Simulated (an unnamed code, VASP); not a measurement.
# TiSn in VASP and in the unnamed code

The input INCAR:

```
ALGO     = Normal         # electronic algorithm
EDIFF    = 1E-7           # SCF threshold, eV
EDIFFG   = -0.05          # ionic threshold
ENCUT    = 500            # plane-wave cutoff, eV
GGA      = PE             # functional
GGA_COMPAT= F            
IBRION   = 2              # ionic algorithm
ISIF     = 3              # what is computed and relaxed
ISMEAR   = 0              # smearing method
LASPH    = T              # aspherical terms in the spheres
LCHARG   = F              # write CHGCAR
LREAL    = F              # projectors in reciprocal space
LWAVE    = F              # write WAVECAR
NELM     = 120            # most SCF steps
NELMIN   = 4            
NSW      = 100            # ionic steps
PREC     = Accurate       # precision mode
SIGMA    = 0.1            # smearing width, eV
```

File KPOINTS:

```
k-points
0
Gamma
  9 9 4
```

File POSCAR:

```
TiSn
1.0
    2.8008473800      0.0000000000      0.0000000000
   -1.4004236900      2.4256049800      0.0000000000
    0.0000000000      0.0000000000      4.4276283200
Sn Ti
1 1
Direct
    0.3333333300      0.6666666700      0.2500000000
    0.6666666700      0.3333333300      0.7500000000
```

Input for the unnamed code:

```yaml
crystal:
  lattice:
    - [2.80084738, 0.0, 0.0]
    - [-1.40042369, 2.42560498, 0.0]
    - [0.0, 0.0, 4.42762832]
  atoms:
    - { symbol: Sn, position: [0.33333333, 0.66666667, 0.25] }
    - { symbol: Ti, position: [0.66666667, 0.33333333, 0.75] }
basis:
  ecutwfc: 420
kpoints:
  mp_grid: { grid: [9, 9, 4] }
hamiltonian:
  xc: pbe
  pseudopotentials: { kind: paw }
scf:
  occupations: { method: gaussian, width: 0.1 }
output:
  forces: true
  stress: true
  eigenvalues: true
relax:
  adjacent_minimum: "off"
  f_tol: 0.05
  max_steps: 80
  cell: { stress_tol: 0.5 }
```

Alike in both runs: task relaxation of cell and atoms; functional PBE; k mesh 9 × 9 × 4; occupations gaussian, width 0.1 eV; no spin polarisation.

```csv
,VASP,unnamed code
version,VASP 6.6.1,unnamed code
potentials or method,"VASP PAW PBE potentials, release 64 (Sn_d, Ti_sv), cutoff 500 eV","scalar-relativistic, plane waves, PAW"
valence electrons in the cell,26,26
```

```csv
,VASP,unnamed code,unnamed code less VASP
"gap on the k mesh at the Fermi level, each at its own relaxed structure (eV)",none,none,-
relaxed volume (Å³/atom),19.96,20.03,+0.072
relaxed cell length with the largest relative difference (Å),3.154,3.159,+0.0050
```

A gap of «none» marks a metal or a gap that the smearing closes.

Noted on VASP's run: the volume moved by over 15 %.

Time and hardware:

|  | VASP | unnamed code |
| --- | --- | --- |
| wall time | not given | 5.8 s |
| run on | 1 core | 4 threads |
| processor | AMD EPYC 9R45 (Zen 5) | Intel Xeon 6975P-C (Granite Rapids) |
| launch command | `mpirun -np 1 vasp_std > vasp.out` | `dft run input.yaml --threads 4 --pin off --max-ram 6144MiB --backend cpu --events-out ev --progress --plain --runs-dir out` |

Each run was timed once on a host shared with other jobs, which can slow it. The unnamed code's time covers its whole relaxation, of 9 steps. The unnamed code was a development build. These times show the scale of the cost.
